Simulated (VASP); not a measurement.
# Ti (Pm) in VASP: single point with PBEsol

Aim: the single point of Ti with PBEsol.

Everything below comes from runs of VASP 6.6.1. Logs are shortened: lines on timing, memory, paths and dates and some standing lists are left out, and cuts for length are marked.

### Step 1. The cell of the first run

The typed cell holds 4 atoms: a = 2.900 Å, b = 2.900 Å, c = 9.188 Å, α = 90.00°, β = 90.00°, γ = 120.01°.

### Step 2. Single point, PBEsol

Contents of INCAR:

```
SYSTEM = Ti
ALGO = Fast
EDIFF = 1E-6
ENCUT = 520
GGA = PS
ISIF = 2
ISMEAR = 0
LASPH = .True.
LCHARG = .True.
LELF = .True.
LREAL = .False.
LVHAR = .True.
LWAVE = .False.
NBANDS = 32
NELM = 60
PREC = Accurate
SIGMA = 0.15
```

Contents of KPOINTS:

```
k-points
0
Gamma
  12 12 4
  0 0 0
```

Contents of POSCAR:

```
Ti
1.0
    2.8999327639     -0.0003561091     -0.0000193521
   -1.4502747815      2.5117476868      0.0000107798
   -0.0000612634      0.0000040348      9.1880396537
Ti
4
Direct
    0.3333941845      0.6666954644      0.1250007143
    0.3335821400      0.6666593916      0.6249984063
    0.6665173336      0.3333219650      0.3750014349
    0.6665063419      0.3333231789      0.8749994445
```

Potentials or basis: VASP PAW PBE potentials, release 64 (Ti_sv).

Launch:

```bash
> cat potpaw_PBE.64/Ti_sv/POTCAR > POTCAR
> mpirun -np 1 vasp_std > vasp.out
```

OUTCAR:

```text
SYSTEM = Ti
   EDIFF = 1E-6
   ENCUT = 520
   GGA = PS
   ISIF = 2
   ISMEAR = 0
   LASPH = .True.
   LREAL = .False.
   NELM = 60
   PREC = Accurate

 ion  position               nearest neighbor table
   1  0.333  0.667  0.125-   3 2.84   4 2.84   3 2.84   4 2.84   4 2.84   3 2.84
   2  0.334  0.667  0.625-   4 2.84   3 2.84   3 2.84   4 2.84   3 2.84   4 2.84
   3  0.667  0.333  0.375-   2 2.84   1 2.84   1 2.84   2 2.84   1 2.84   2 2.84
   4  0.667  0.333  0.875-   2 2.84   1 2.84   1 2.84   2 2.84   1 2.84   2 2.84

  LATTYP: Found a simple monoclinic cell.
 ALAT       =     2.8997579076
 B/A-ratio  =     3.1685540472
 C/A-ratio  =     1.0002127038
 COS(beta)  =    -0.5000460550

  Lattice vectors:

 A1 = (   1.4496579824,   2.5113915777,  -0.0000085723)
 A2 = (  -0.0000612634,   0.0000040348,   9.1880396537)
 A3 = (   1.4502747815,  -2.5117476868,  -0.0000107798)

Analysis of symmetry for initial positions (statically):
=====================================================================
 Subroutine PRICEL returns:
 Original cell was already a primitive cell.

 Routine SETGRP: Setting up the symmetry group for a
 simple monoclinic supercell.

 Subroutine GETGRP returns: Found  1 space group operations
 (whereof  1 operations were pure point group operations)
 out of a pool of  4 trial point group operations.

The static configuration has the point symmetry C_1 .

Analysis of symmetry for dynamics (positions and initial velocities):
=====================================================================
 Subroutine PRICEL returns:
 Original cell was already a primitive cell.

 Routine SETGRP: Setting up the symmetry group for a
 simple monoclinic supercell.

 Subroutine GETGRP returns: Found  1 space group operations
 (whereof  1 operations were pure point group operations)
 out of a pool of  4 trial point group operations.

The dynamic configuration has the point symmetry C_1 .

 Subroutine INISYM returns: Found  1 space group operations
 (whereof  1 operations are pure point group operations),
 and found     1 'primitive' translations

----------------------------------------------------------------------------------------

                                     Primitive cell

  volume of cell :      66.9200

  direct lattice vectors                    reciprocal lattice vectors
     2.899932764 -0.000356109 -0.000019352     0.344860033  0.199121039  0.000002212
    -1.450274782  2.511747687  0.000010780     0.000048893  0.398157392 -0.000000175
    -0.000061263  0.000004035  9.188039654     0.000000726 -0.000000048  0.108837145

  length of vectors
     2.899932786  2.900374697  9.188039654     0.398218069  0.398157395  0.108837145

  position of ions in fractional coordinates (direct lattice)
     0.333394185  0.666695464  0.125000714
     0.333582140  0.666659392  0.624998406
     0.666517334  0.333321965  0.375001435
     0.666506342  0.333323179  0.874999444

  ion indices of the primitive-cell ions
   primitive index   ion index
                 1           1
                 2           2
                 3           3
                 4           4

----------------------------------------------------------------------------------------

 KPOINTS: k-points

Automatic generation of k-mesh.
 Grid dimensions read from file:
 generate k-points for:   12   12    4

 Generating k-lattice:

  Cartesian coordinates                     Fractional coordinates (reciprocal lattice)
     0.028738336  0.016593420  0.000000184     0.083333333  0.000000000 -0.000000000
     0.000004074  0.033179783 -0.000000015     0.000000000  0.083333333 -0.000000000
     0.000000182 -0.000000012  0.027209286     0.000000000 -0.000000000  0.250000000

  Length of vectors
     0.033184839  0.033179783  0.027209286

  Shift w.r.t. Gamma in fractional coordinates (k-lattice)
     0.000000000  0.000000000  0.000000000

 Subroutine IBZKPT returns following result:
 ===========================================

 Found    292 irreducible k-points:

 Following reciprocal coordinates:
            Coordinates               Weight
  0.000000  0.000000  0.000000      1.000000
  0.083333  0.000000  0.000000      2.000000
  0.166667  0.000000  0.000000      2.000000
  0.250000  0.000000  0.000000      2.000000
  0.333333 -0.000000 -0.000000      2.000000
  0.416667  0.000000 -0.000000      2.000000
[... 16 lines left out ...]
  0.250000  0.166667 -0.000000      2.000000
  0.333333  0.166667 -0.000000      2.000000
 [... further k-points ...]
   k-points           NKPTS =    292   k-points in BZ     NKDIM =    292   number of bands    NBANDS=     32
   number of dos      NEDOS =    301   number of ions     NIONS =      4
   total plane-waves  NPLWV =  40320
   dimension x,y,z NGX =    24 NGY =   24 NGZ =   70
   dimension x,y,z NGXF=    48 NGYF=   48 NGZF=  140
   ions per type =               4
   NGX,Y,Z   is equivalent  to a cutoff of  13.76, 13.76, 12.67 a.u.
   NGXF,Y,Z  is equivalent  to a cutoff of  27.52, 27.51, 25.33 a.u.
 SYSTEM =  Ti
   PREC   = accura    normal or accurate (medium, high low for compatibility)
   ISTART =      0    job   : 0-new  1-cont  2-samecut
   ICHARG =      2    charge: 1-file 2-atom 10-const
   ISPIN  =      1    spin polarized calculation?
   LNONCOLLINEAR =      F non collinear calculations
   LSORBIT =      F    spin-orbit coupling
   LASPH  =      T    aspherical Exc in radial PAW
   ENCUT  =  520.0 eV  38.22 Ry    6.18 a.u.   5.39  5.39 17.08*2*pi/ulx,y,z
   NELM   =     60;   NELMIN=  2; NELMDL= -5     # of ELM steps
   EDIFF  = 0.1E-05   stopping-criterion for ELM
   LREAL  =      F    real-space projection
   EDIFFG = 0.1E-04   stopping-criterion for IOM
   NSW    =      0    number of steps for IOM
   IBRION =     -1    ionic relax: 0-MD 1-quasi-New 2-CG
   NFREE  =      0    steps in history (QN), initial steepest desc. (CG)
   ISIF   =      2    stress and relaxation
   ISYM   =      2    0-nonsym 1-usesym 2-fastsym
   POTIM  = 0.5000    time-step for ionic-motion
   TEBEG  =    0.0;   TEEND  =   0.0 temperature during run
   PSTRESS=    0.0 pullay stress
   NELECT =      48.0000    total number of electrons
   NUPDOWN=      -1.0000    fix difference up-down
   EMIN   =  10.00;   EMAX   =-10.00  energy-range for DOS
   EFERMI =   0.00;   METHOD = LEGACY
   ISMEAR =     0;   SIGMA  =   0.15  broadening in eV -4-tet -1-fermi 0-gaus
   EFERMI_NEDOS =   21; number of points for ismear=-14 and -15
   IALGO  =     68    algorithm
   IMIX   =      4    mixing-type and parameters
     AMIX     =   0.40;   BMIX     =  1.00
     AMIX_MAG =   1.60;   BMIX_MAG =  1.00
  volume/ion in A,a.u.               =      16.73       112.90
  Fermi-wavevector in a.u.,A,eV,Ry     =   1.465446  2.769292 29.218958  2.147533
  Thomas-Fermi vector in A             =   2.581302
   LORBIT       =      0    0 simple, 1 ext, 2 COOP (PROOUT), +10 PAW based schemes
   GGA     = PS    functional components
   LHFCALC =     F    Hartree Fock is set to
   AEXX    =    0.0000 exact exchange contribution
   IVDW    =     0    specifies the selected vdW correction
   LEPSILON=     F    determine dielectric tensor
   LRPA    =     F    only Hartree local field effects (RPA)
 non-spin polarized calculation
 RMM-DIIS sequential band-by-band and
 Gauss-broadening in eV      SIGMA  =   0.15
  energy-cutoff  :      520.00
  volume of cell :       66.92
 maximum number of plane-waves:      1847
 NGX is ok and might be reduce to    24

 number of electron      48.0000001 magnetization

 Free energy of the ion-electron system (eV)
  ---------------------------------------------------
  ext. energy  EPLUGINS =         0.00000000
  ---------------------------------------------------
  free energy    TOTEN  =       -33.37943453 eV

  energy without entropy =      -33.33270338  energy(sigma->0) =      -33.35606896

 E-fermi :   8.6095     XC(G=0): -11.8156

 val. band max:        8.6052470252   @ k =   0.0000   0.0000   0.2500
 cond. band min:       8.6123119472   @ k =  -0.3333   0.5000   0.2500
 fundamental gap:      0.0070649220
 Fermi energy:         8.6094658527

 k-point     1 :       0.0000    0.0000    0.0000
  band No.  band energies     occupation
      1     -47.9574      2.00000
      2     -47.8769      2.00000
      3     -47.8769      2.00000
      4     -47.7952      2.00000
      5     -24.6931      2.00000
      6     -24.2969      2.00000
[... 24 lines left out ...]
     31       9.9282      0.00000
     32       9.9299      0.00000

 k-point     2 :       0.0833    0.0000    0.0000
  band No.  band energies     occupation
      1     -47.9493      2.00000
      2     -47.8712      2.00000
      3     -47.8712      2.00000
      4     -47.7919      2.00000
      5     -24.6757      2.00000
      6     -24.3023      2.00000
[... 24 lines left out ...]
     31       9.8473      0.00000
     32      10.0630      0.00000

 k-point     3 :       0.1667    0.0000    0.0000
  band No.  band energies     occupation
      1     -47.9268      2.00000
      2     -47.8557      2.00000
      3     -47.8556      2.00000
      4     -47.7836      2.00000
      5     -24.6259      2.00000
      6     -24.3267      2.00000
[... 24 lines left out ...]
     31       9.9591      0.00000
     32       9.9681      0.00000

 k-point     4 :       0.2500    0.0000    0.0000
  band No.  band energies     occupation
      1     -47.8945      2.00000
      2     -47.8343      2.00000
      3     -47.8343      2.00000
      4     -47.7735      2.00000
      5     -24.5509      2.00000
      6     -24.3874      2.00000
[... 654 lines left out ...]
     31      10.1514      0.00000
     32      10.5726      0.00000

 k-point    23 :       0.2500    0.1667   -0.0000
  band No.  band energies     occupation
      1     -47.8456      2.00000
      2     -47.8050      2.00000
      3     -47.8050      2.00000
      4     -47.7643      2.00000
      5     -24.4737      2.00000
      6     -24.4736      2.00000
[... 24 lines left out ...]
     31      10.2041      0.00000
     32      10.9721      0.00000

 k-point    24 :       0.3333    0.1667   -0.0000
  band No.  band energies     occupation
      1     -47.8182      2.00000
      2     -47.7913      2.00000
      3     -47.7913      2.00000
      4     -47.7645      2.00000
      5     -24.5215      2.00000
      6     -24.5214      2.00000
[... 24 lines left out ...]
     31      10.3747      0.00000
     32      11.5060      0.00000

 [... further k-points ...]

------------------------ aborting loop because EDIFF is reached ----------------------------------------

  FORCE on cell =-STRESS in cart. coord.  units (eV):
  Direction    XX          YY          ZZ          XY          YZ          ZX
  --------------------------------------------------------------------------------------
  -------------------------------------------------------------------------------------
  Total       -0.1319515     -0.1345817     -0.1253467      0.0017144      0.0000079      0.0002992
  in kB       -3.1591408     -3.2221118     -3.0010110      0.0410467      0.0001891      0.0071644
  external PRESSURE =      -3.1274212 kB  Pullay stress =       0.0000000 kB

 VOLUME and BASIS-vectors are now :
 -----------------------------------------------------------------------------
  energy-cutoff  :      520.00
  volume of cell :       66.92
      direct lattice vectors                 reciprocal lattice vectors
     2.899932764 -0.000356109 -0.000019352     0.344860033  0.199121039  0.000002212
    -1.450274782  2.511747687  0.000010780     0.000048893  0.398157392 -0.000000175
    -0.000061263  0.000004035  9.188039654     0.000000726 -0.000000048  0.108837145

 POSITION                                       TOTAL-FORCE (eV/Angst)
 -----------------------------------------------------------------------------------
     -0.00008      1.67445      1.14851        -0.000072      0.000050     -0.000017
      0.00049      1.67436      5.74251        -0.000881      0.000187      0.000123
      1.44942      0.83698      3.44552         0.000457     -0.000116     -0.000207
      1.44936      0.83699      8.03952         0.000497     -0.000121      0.000101
 -----------------------------------------------------------------------------------
    total drift:                               -0.000011      0.000013      0.000011

  FREE ENERGIE OF THE ION-ELECTRON SYSTEM (eV)
  ---------------------------------------------------
  free  energy   TOTEN  =       -33.3794345312 eV

  energy  without entropy=      -33.3327033839  energy(sigma->0) =      -33.35606896
```

Wall time 25 min (1 thread of Intel Xeon Platinum 8559C (Emerald Rapids), shared host); peak memory 0.53 GiB.

What came out:

```
Free energy            : -33.3794 eV
Pressure               : -0.3 GPa
Band gap on the k mesh : zero (bands 24 and 25 overlap by 0.90 eV)
```

Levels at points of the mesh, in eV from the Fermi level:
| k point | band 22 | band 23 | band 24 | band 25 | band 26 | band 27 |
| --- | --- | --- | --- | --- | --- | --- |
| (0.00, 0.00, 0.00) | 0.09 | 0.69 | 0.69 | 0.69 | 0.69 | 0.79 |
| (0.50, 0.00, 0.00) | -0.86 | -0.86 | -0.58 | 0.47 | 0.66 | 1.23 |
| (0.00, 0.50, 0.00) | -0.86 | -0.86 | -0.58 | 0.48 | 0.66 | 1.23 |
| (0.50, 0.50, 0.00) | -0.86 | -0.86 | -0.58 | 0.48 | 0.65 | 1.23 |
| (0.00, 0.00, 0.50) | 0.21 | 0.63 | 0.63 | 0.63 | 0.63 | 0.64 |
| (0.50, 0.00, 0.50) | -1.11 | -1.09 | -1.09 | 0.83 | 0.83 | 1.00 |
| (0.00, 0.50, 0.50) | -1.10 | -1.09 | -1.09 | 0.83 | 0.83 | 1.00 |
| (0.50, 0.50, 0.50) | -1.10 | -1.09 | -1.09 | 0.83 | 0.83 | 1.00 |

Caveat: the PAW data sets were made with another functional, which shifts forces and pressure a little.
